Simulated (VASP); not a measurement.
# B (P6_3/mmc) in VASP: further runs

The runs below take B through single point, with PBE.

Everything below comes from runs of VASP 6.6.1. Logs are shortened: lines on timing, memory, paths and dates and some standing lists are left out, and cuts for length are marked.

**1. The cell of the first run**

It takes space group P6_3/mmc (No. 194, hexagonal). Conventional cell: a = 2.567 Å, b = 2.567 Å, c = 4.239 Å, α = 90.00°, β = 90.00°, γ = 120.00°. B (site symmetry -6m2) has 12 B at 2.57 to 2.59 Å within 3.4 Å.

This isn't the form of B at room conditions, which is rhombohedral.

**2. Single point, PBE (In replaced by B, lengths x 0.755, strained)**

The input, INCAR:

```
SYSTEM = B
PREC = Accurate
ENCUT = 520
EDIFF = 1E-6
ISMEAR = 0
SIGMA = 0.1
LREAL = .False.
LASPH = .True.
NELM = 100
ALGO = Normal
ISIF = 2
LWAVE = .False.
LCHARG = .True.
GGA = PE
LELF = .True.
LVHAR = .True.
NBANDS = 10
```

The input, KPOINTS:

```
regular mesh
0
Gamma
  18 18 10
  0 0 0
```

The input, POSCAR:

```
B
1.0
    2.5665286974      0.0000000000      0.0000000000
   -1.2832643487      2.2226790515      0.0000000000
    0.0000000000      0.0000000000      4.2390759743
B
2
Direct
    0.3333333300      0.6666666700      0.2500000000
    0.6666666700      0.3333333300      0.7500000000
```

Potentials or basis: VASP PAW PBE potentials, release 64 (B).

Run with:

```
$ cat potpaw_PBE.64/B/POTCAR > POTCAR
$ mpirun -np 1 vasp_std > vasp.out
```

OUTCAR:

```text
SYSTEM = B
   PREC = Accurate
   ENCUT = 520
   EDIFF = 1E-6
   ISMEAR = 0
   LREAL = .False.
   LASPH = .True.
   NELM = 100
   ISIF = 2
   GGA = PE

 ion  position               nearest neighbor table
   1  0.333  0.667  0.250-
   2  0.667  0.333  0.750-

  LATTYP: Found a hexagonal cell.
 ALAT       =     2.5665286974
 C/A-ratio  =     1.6516768266

  Lattice vectors:

 A1 = (   2.5665286974,   0.0000000000,   0.0000000000)
 A2 = (  -1.2832643487,   2.2226790515,   0.0000000000)
 A3 = (   0.0000000000,   0.0000000000,   4.2390759743)

Analysis of symmetry for initial positions (statically):
=====================================================================
 Subroutine PRICEL returns:
 Original cell was already a primitive cell.

 Routine SETGRP: Setting up the symmetry group for a
 hexagonal supercell.

 Subroutine GETGRP returns: Found 24 space group operations
 (whereof 12 operations were pure point group operations)
 out of a pool of 24 trial point group operations.

The static configuration has the point symmetry D_3d.
 The point group associated with its full space group is D_6h.

Analysis of symmetry for dynamics (positions and initial velocities):
=====================================================================
 Subroutine PRICEL returns:
 Original cell was already a primitive cell.

 Routine SETGRP: Setting up the symmetry group for a
 hexagonal supercell.

 Subroutine GETGRP returns: Found 24 space group operations
 (whereof 12 operations were pure point group operations)
 out of a pool of 24 trial point group operations.

The dynamic configuration has the point symmetry D_3d.
 The point group associated with its full space group is D_6h.

 Subroutine INISYM returns: Found 24 space group operations
 (whereof 12 operations are pure point group operations),
 and found     1 'primitive' translations

----------------------------------------------------------------------------------------

                                     Primitive cell

  volume of cell :      24.1821

  direct lattice vectors                    reciprocal lattice vectors
     2.566528697  0.000000000  0.000000000     0.389631334  0.224953756  0.000000000
    -1.283264349  2.222679052  0.000000000     0.000000000  0.449907511  0.000000000
     0.000000000  0.000000000  4.239075974     0.000000000  0.000000000  0.235900467

  length of vectors
     2.566528697  2.566528697  4.239075974     0.449907511  0.449907511  0.235900467

  position of ions in fractional coordinates (direct lattice)
     0.333333330  0.666666670  0.250000000
     0.666666670  0.333333330  0.750000000

  ion indices of the primitive-cell ions
   primitive index   ion index
                 1           1
                 2           2

----------------------------------------------------------------------------------------

 KPOINTS: regular mesh

Automatic generation of k-mesh.
 Grid dimensions read from file:
 generate k-points for:   18   18   10

 Generating k-lattice:

  Cartesian coordinates                     Fractional coordinates (reciprocal lattice)
     0.021646185  0.012497431  0.000000000     0.055555556 -0.000000000  0.000000000
     0.000000000  0.024994862  0.000000000     0.000000000  0.055555556  0.000000000
     0.000000000  0.000000000  0.023590047     0.000000000  0.000000000  0.100000000

  Length of vectors
     0.024994862  0.024994862  0.023590047

  Shift w.r.t. Gamma in fractional coordinates (k-lattice)
     0.000000000  0.000000000  0.000000000

 Subroutine IBZKPT returns following result:
 ===========================================

 Found    222 irreducible k-points:

 Following reciprocal coordinates:
            Coordinates               Weight
  0.000000  0.000000  0.000000      1.000000
  0.055556 -0.000000  0.000000      6.000000
  0.111111 -0.000000  0.000000      6.000000
  0.166667  0.000000  0.000000      6.000000
  0.222222  0.000000  0.000000      6.000000
  0.277778  0.000000  0.000000      6.000000
[... 16 lines left out ...]
  0.333333  0.111111  0.000000     12.000000
  0.388889  0.111111  0.000000     12.000000
 [... further k-points ...]
   k-points           NKPTS =    222   k-points in BZ     NKDIM =    222   number of bands    NBANDS=     10
   number of dos      NEDOS =    301   number of ions     NIONS =      2
   total plane-waves  NPLWV =  12800
   dimension x,y,z NGX =    20 NGY =   20 NGZ =   32
   dimension x,y,z NGXF=    40 NGYF=   40 NGZF=   64
   ions per type =               2
   NGX,Y,Z   is equivalent  to a cutoff of  12.95, 12.95, 12.55 a.u.
   NGXF,Y,Z  is equivalent  to a cutoff of  25.91, 25.91, 25.10 a.u.
 SYSTEM =  B
   PREC   = accura    normal or accurate (medium, high low for compatibility)
   ISTART =      0    job   : 0-new  1-cont  2-samecut
   ICHARG =      2    charge: 1-file 2-atom 10-const
   ISPIN  =      1    spin polarized calculation?
   LNONCOLLINEAR =      F non collinear calculations
   LSORBIT =      F    spin-orbit coupling
   LASPH  =      T    aspherical Exc in radial PAW
   ENCUT  =  520.0 eV  38.22 Ry    6.18 a.u.   4.77  4.77  7.88*2*pi/ulx,y,z
   NELM   =    100;   NELMIN=  2; NELMDL= -5     # of ELM steps
   EDIFF  = 0.1E-05   stopping-criterion for ELM
   LREAL  =      F    real-space projection
   EDIFFG = 0.1E-04   stopping-criterion for IOM
   NSW    =      0    number of steps for IOM
   IBRION =     -1    ionic relax: 0-MD 1-quasi-New 2-CG
   NFREE  =      0    steps in history (QN), initial steepest desc. (CG)
   ISIF   =      2    stress and relaxation
   ISYM   =      2    0-nonsym 1-usesym 2-fastsym
   POTIM  = 0.5000    time-step for ionic-motion
   TEBEG  =    0.0;   TEEND  =   0.0 temperature during run
   PSTRESS=    0.0 pullay stress
   NELECT =       6.0000    total number of electrons
   NUPDOWN=      -1.0000    fix difference up-down
   EMIN   =  10.00;   EMAX   =-10.00  energy-range for DOS
   EFERMI =   0.00;   METHOD = LEGACY
   ISMEAR =     0;   SIGMA  =   0.10  broadening in eV -4-tet -1-fermi 0-gaus
   EFERMI_NEDOS =   21; number of points for ismear=-14 and -15
   IALGO  =     38    algorithm
   IMIX   =      4    mixing-type and parameters
     AMIX     =   0.40;   BMIX     =  1.00
     AMIX_MAG =   1.60;   BMIX_MAG =  1.00
  volume/ion in A,a.u.               =      12.09        81.59
  Fermi-wavevector in a.u.,A,eV,Ry     =   1.028712  1.943984 14.398349  1.058249
  Thomas-Fermi vector in A             =   2.162723
   LORBIT       =      0    0 simple, 1 ext, 2 COOP (PROOUT), +10 PAW based schemes
   GGA     = PE    functional components
   LHFCALC =     F    Hartree Fock is set to
   AEXX    =    0.0000 exact exchange contribution
   IVDW    =     0    specifies the selected vdW correction
   LEPSILON=     F    determine dielectric tensor
   LRPA    =     F    only Hartree local field effects (RPA)
 non-spin polarized calculation
 Gauss-broadening in eV      SIGMA  =   0.10
  energy-cutoff  :      520.00
  volume of cell :       24.18
 maximum number of plane-waves:       668
 NGX is ok and might be reduce to    20

 number of electron       6.0000000 magnetization

 Free energy of the ion-electron system (eV)
  ---------------------------------------------------
  ext. energy  EPLUGINS =         0.00000000
  ---------------------------------------------------
  free energy    TOTEN  =        -7.64429667 eV

  energy without entropy =       -7.63939605  energy(sigma->0) =       -7.64184636

 E-fermi :   3.0018     XC(G=0): -10.2014

 val. band max:        2.9892978654   @ k =   0.2778   0.0000   0.2000
 cond. band min:       3.0090028700   @ k =   0.2778   0.2222   0.0000
 fundamental gap:      0.0197050045
 Fermi energy:         3.0017539726

 k-point     1 :       0.0000    0.0000    0.0000
  band No.  band energies     occupation
      1      -8.6444      2.00000
      2      -1.7520      2.00000
      3      -1.5522      2.00000
      4      10.2427      0.00000
      5      10.2427      0.00000
      6      11.4486      0.00000
      7      11.5639      0.00000
      8      11.5639      0.00000
      9      22.2817      0.00000
     10      24.3732      0.00000

 k-point     2 :       0.0556   -0.0000    0.0000
  band No.  band energies     occupation
      1      -8.5645      2.00000
      2      -1.6840      2.00000
      3      -1.4694      2.00000
      4       9.8692      0.00000
      5      10.0660      0.00000
      6      11.4120      0.00000
      7      11.4261      0.00000
      8      11.5649      0.00000
      9      22.2826      0.00000
     10      23.0936      0.00000

 k-point     3 :       0.1111   -0.0000    0.0000
  band No.  band energies     occupation
      1      -8.3249      2.00000
      2      -1.4803      2.00000
      3      -1.2219      2.00000
      4       8.8669      0.00000
      5       9.6326      0.00000
      6      10.9989      0.00000
      7      11.2889      0.00000
      8      11.5089      0.00000
      9      21.2405      0.00000
     10      22.7704      0.00000

 k-point     4 :       0.1667    0.0000    0.0000
  band No.  band energies     occupation
      1      -7.9262      2.00000
      2      -1.1417      2.00000
      3      -0.8124      2.00000
      4       7.4541      0.00000
      5       9.0892      0.00000
      6      10.3009      0.00000
      7      11.0411      0.00000
      8      11.3461      0.00000
      9      19.7778      0.00000
     10      22.7743      0.00000
[... 222 lines left out ...]
 k-point    22 :       0.2778    0.1111    0.0000
  band No.  band energies     occupation
      1      -5.5507      2.00000
      2       0.8595      2.00000
      3       1.5417      2.00000
      4       2.5825      2.00000
      5       5.9928      0.00000
      6       7.5032      0.00000
      7       8.9642      0.00000
      8       9.7586      0.00000
      9      17.6443      0.00000
     10      18.2583      0.00000

 k-point    23 :       0.3333    0.1111    0.0000
  band No.  band energies     occupation
      1      -4.5331      2.00000
      2       0.9272      2.00000
      3       1.7322      2.00000
      4       2.4690      2.00000
      5       5.5573      0.00000
      6       6.3719      0.00000
      7       7.9580      0.00000
      8       9.5167      0.00000
      9      16.8265      0.00000
     10      17.8081      0.00000

 k-point    24 :       0.3889    0.1111    0.0000
  band No.  band energies     occupation
      1      -3.3736      2.00000
      2      -0.6021      2.00000
      3       2.6716      2.00000
      4       3.3753      0.00000
      5       4.8380      0.00000
      6       5.6874      0.00000
      7       6.9663      0.00000
      8       9.3647      0.00000
      9      16.3622      0.00000
     10      17.5405      0.00000

 [... further k-points ...]
[... 5 lines left out ...]
  --------------------------------------------------------------------------------------
  -------------------------------------------------------------------------------------
  Total       -5.4292007     -5.4292007     -5.1522832     -0.0000000     -0.0000000      0.0000000
  in kB     -359.7099029   -359.7099029   -341.3628301     -0.0000000     -0.0000000      0.0000000
  external PRESSURE =    -353.5942120 kB  Pullay stress =       0.0000000 kB

 VOLUME and BASIS-vectors are now :
 -----------------------------------------------------------------------------
  energy-cutoff  :      520.00
  volume of cell :       24.18
      direct lattice vectors                 reciprocal lattice vectors
     2.566528697  0.000000000  0.000000000     0.389631334  0.224953756  0.000000000
    -1.283264349  2.222679052  0.000000000     0.000000000  0.449907511  0.000000000
     0.000000000  0.000000000  4.239075974     0.000000000  0.000000000  0.235900467

 POSITION                                       TOTAL-FORCE (eV/Angst)
 -----------------------------------------------------------------------------------
     -0.00000      1.48179      1.05977         0.000000     -0.000000      0.000000
      1.28326      0.74089      3.17931        -0.000000      0.000000      0.000000
 -----------------------------------------------------------------------------------
    total drift:                               -0.000000      0.000000      0.000000

  FREE ENERGIE OF THE ION-ELECTRON SYSTEM (eV)
  ---------------------------------------------------
  free  energy   TOTEN  =        -7.6442966745 eV

  energy  without entropy=       -7.6393960509  energy(sigma->0) =       -7.64184636
```

Wall time 12 s (1 thread of Intel Xeon 6975P-C (Granite Rapids), shared host); peak memory 0.16 GiB.

Results:

```
Free energy            : -7.6443 eV
Pressure               : -35.4 GPa
Band gap on the k mesh : zero (bands 3 and 4 overlap by 6.92 eV)
```

Stress tensor (GPa, compression positive):
```
-35.97   0.00   0.00
  0.00 -35.97   0.00
  0.00   0.00 -34.14
```

Levels at points of the mesh, in eV from the Fermi level:
| k point | band 1 | band 2 | band 3 | band 4 | band 5 | band 6 |
| --- | --- | --- | --- | --- | --- | --- |
| (0.00, 0.00, 0.00) | -11.65 | -4.75 | -4.55 | 7.24 | 7.24 | 8.45 |
| (0.50, 0.00, 0.00) | -5.48 | -5.09 | 0.31 | 0.62 | 0.84 | 3.41 |
| (0.00, 0.00, 0.50) | -9.87 | -9.87 | 3.19 | 3.19 | 7.90 | 7.90 |
| (0.50, 0.00, 0.50) | -4.00 | -4.00 | -3.20 | -3.20 | 5.33 | 5.33 |

Caveat: the cell differs from its parent crystal (In replaced by B, lengths x 0.755, strained); the cell stands under tension.

**3. Single point, PBE (In replaced by B, lengths x 0.755, strained)**

The input, INCAR:

```
SYSTEM = B
  ALGO = Normal
  EDIFF = 1E-6
  ENCUT = 520
  GGA = PE
  ISIF = 2
  ISMEAR = 0
  LASPH = .TRUE.
  LCHARG = .FALSE.
  LREAL = .FALSE.
  LWAVE = .FALSE.
  NBANDS = 10
  NELM = 80
  PREC = Accurate
  SIGMA = 0.1
```

The input, KPOINTS:

```
k-points
0
G
  21 21 10
  0 0 0
```

The input, POSCAR:

```
B
1.0
    2.4792528724      0.0000000000      0.0000000000
   -1.2396264362      2.1470959699      0.0000000000
    0.0000000000      0.0000000000      4.0949245166
B
2
Direct
    0.3333333300      0.6666666700      0.2500000000
    0.6666666700      0.3333333300      0.7500000000
```

Potentials or basis: VASP PAW PBE potentials, release 64 (B).

Run with:

```
$ cat potpaw_PBE.64/B/POTCAR > POTCAR
$ mpirun -np 1 vasp_std > vasp.out
```

OUTCAR:

```text
SYSTEM = B
   EDIFF = 1E-6
   ENCUT = 520
   GGA = PE
   ISIF = 2
   ISMEAR = 0
   LASPH = .TRUE.
   LREAL = .FALSE.
   NELM = 80
   PREC = Accurate

 ion  position               nearest neighbor table
   1  0.333  0.667  0.250-
   2  0.667  0.333  0.750-

  LATTYP: Found a hexagonal cell.
 ALAT       =     2.4792528724
 C/A-ratio  =     1.6516768266

  Lattice vectors:

 A1 = (   2.4792528724,   0.0000000000,   0.0000000000)
 A2 = (  -1.2396264362,   2.1470959699,   0.0000000000)
 A3 = (   0.0000000000,   0.0000000000,   4.0949245166)

Analysis of symmetry for initial positions (statically):
=====================================================================
 Subroutine PRICEL returns:
 Original cell was already a primitive cell.

 Routine SETGRP: Setting up the symmetry group for a
 hexagonal supercell.

 Subroutine GETGRP returns: Found 24 space group operations
 (whereof 12 operations were pure point group operations)
 out of a pool of 24 trial point group operations.

The static configuration has the point symmetry D_3d.
[... 162 lines left out ...]

 E-fermi :   3.8437     XC(G=0): -10.5919

 val. band max:        3.8392411944   @ k =   0.2857   0.1429   0.1000
 cond. band min:       3.8440611177   @ k =   0.3333   0.0000   0.3000
 fundamental gap:      0.0048199233
 Fermi energy:         3.8436824261

 k-point     1 :       0.0000    0.0000    0.0000
  band No.  band energies     occupation
      1      -8.6674      2.00000
      2      -1.3214      2.00000
      3      -1.0215      2.00000
      4      11.7554      0.00000
      5      11.7554      0.00000
      6      13.1154      0.00000
      7      13.2354      0.00000
      8      13.2354      0.00000
      9      24.5967      0.00000
     10      26.2707      0.00000
[... 287 lines left out ...]
 k-point    24 :       0.1905    0.0952    0.0000
  band No.  band energies     occupation
      1      -6.9163      2.00000
      2       0.4329      2.00000
      3       0.4943      2.00000
      4       6.4922      0.00000
      5       8.4184      0.00000
      6      10.8951      0.00000
      7      11.8397      0.00000
      8      12.0609      0.00000
      9      20.7968      0.00000
     10      21.7651      0.00000

 [... further k-points ...]
[... 5 lines left out ...]
  --------------------------------------------------------------------------------------
  -------------------------------------------------------------------------------------
  Total       -5.4620989     -5.4620989     -4.9285695      0.0000000      0.0000000      0.0000000
  in kB     -401.4689457   -401.4689457   -362.2540808      0.0000000      0.0000000      0.0000000
  external PRESSURE =    -388.3973241 kB  Pullay stress =       0.0000000 kB

 VOLUME and BASIS-vectors are now :
 -----------------------------------------------------------------------------
  energy-cutoff  :      520.00
  volume of cell :       21.80
      direct lattice vectors                 reciprocal lattice vectors
     2.479252872  0.000000000  0.000000000     0.403347319  0.232872683  0.000000000
    -1.239626436  2.147095970  0.000000000     0.000000000  0.465745367  0.000000000
     0.000000000  0.000000000  4.094924517     0.000000000  0.000000000  0.244204746

 POSITION                                       TOTAL-FORCE (eV/Angst)
 -----------------------------------------------------------------------------------
     -0.00000      1.43140      1.02373        -0.000000      0.000000      0.000000
      1.23963      0.71570      3.07119         0.000000     -0.000000      0.000000
 -----------------------------------------------------------------------------------
    total drift:                               -0.000000      0.000000      0.000000

  FREE ENERGIE OF THE ION-ELECTRON SYSTEM (eV)
  ---------------------------------------------------
  free  energy   TOTEN  =        -8.1989263124 eV

  energy  without entropy=       -8.1944923967  energy(sigma->0) =       -8.19670935
```

stdout:

```text
POSCAR found type information on POSCAR B
 POSCAR found :  1 types and       2 ions
 scaLAPACK will be used
 LDA part: xc-table for (Slater+PW92), standard interpolation
 POSCAR, INCAR and KPOINTS ok, starting setup
 FFT: planning ... GRIDC
 FFT: planning ... GRID_SOFT
 FFT: planning ... GRID
 WAVECAR not read
 entering main loop
```

Run time: 14 s. Hardware: 1 thread of Intel Xeon 6975P-C (Granite Rapids), shared host; peak memory 0.16 GiB.

Results:

- Free energy: -8.1989 eV
- Pressure: -38.8 GPa
- Band gap on the k mesh: zero (bands 3 and 4 overlap by 7.43 eV)

Caveat: the cell differs from its parent crystal (In replaced by B, lengths x 0.755, strained); the cell stands under tension.
